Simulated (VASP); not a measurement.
A run of VASP 6.6.1:

The input INCAR:

```
SYSTEM = Zr3Si2
  PREC = Accurate
  ENCUT = 520
  EDIFF = 1E-6
  ISMEAR = 0
  SIGMA = 0.15
  LREAL = .FALSE.
  LASPH = .TRUE.
  NELM = 80
  ALGO = Fast
  ISIF = 2
  LWAVE = .FALSE.
  LCHARG = .FALSE.
  GGA = PS
  NBANDS = 55
```

File KPOINTS:

```
regular mesh
0
G
  6 6 12
  0 0 0
```

The input POSCAR:

```
Zr3Si2
1.0
    7.0655778271      0.0000000000      0.0000000000
    0.0000000000      7.0655778271      0.0000000000
    0.0000000000      0.0000000000      3.6444907296
Zr Si
6 4
Direct
    0.1744786434      0.6744786434      0.5000000000
    0.8255213566      0.3255213566      0.5000000000
    0.3255213566      0.1744786434      0.5000000000
    0.6744786434      0.8255213566      0.5000000000
    0.0000000000      0.0000000000     -0.0205790069
    0.5000000000      0.5000000000      0.0205790069
    0.6223900186      0.1223900186      0.0000000000
    0.3776099814      0.8776099814      0.0000000000
    0.8776099814      0.6223900186      0.0000000000
    0.1223900186      0.3776099814      0.0000000000
```

Potentials or basis: VASP PAW PBE potentials, release 64 (Zr_sv, Si).

The run is started by

```bash
$ cat potpaw_PBE.64/Zr_sv/POTCAR potpaw_PBE.64/Si/POTCAR > POTCAR
$ mpirun -np 1 vasp_std > vasp.out
```

Hardware: 1 thread of Intel(R) Xeon(R) Platinum 8375C CPU @ 2.90GHz (Ice Lake), on a shared host.

How long does it take, and how much memory?

Run time: 23 min on 1 thread of Intel(R) Xeon(R) Platinum 8375C CPU @ 2.90GHz (Ice Lake), on a shared host, peak memory 0.6 GiB. Counts: scf iterations 22, k points 70.
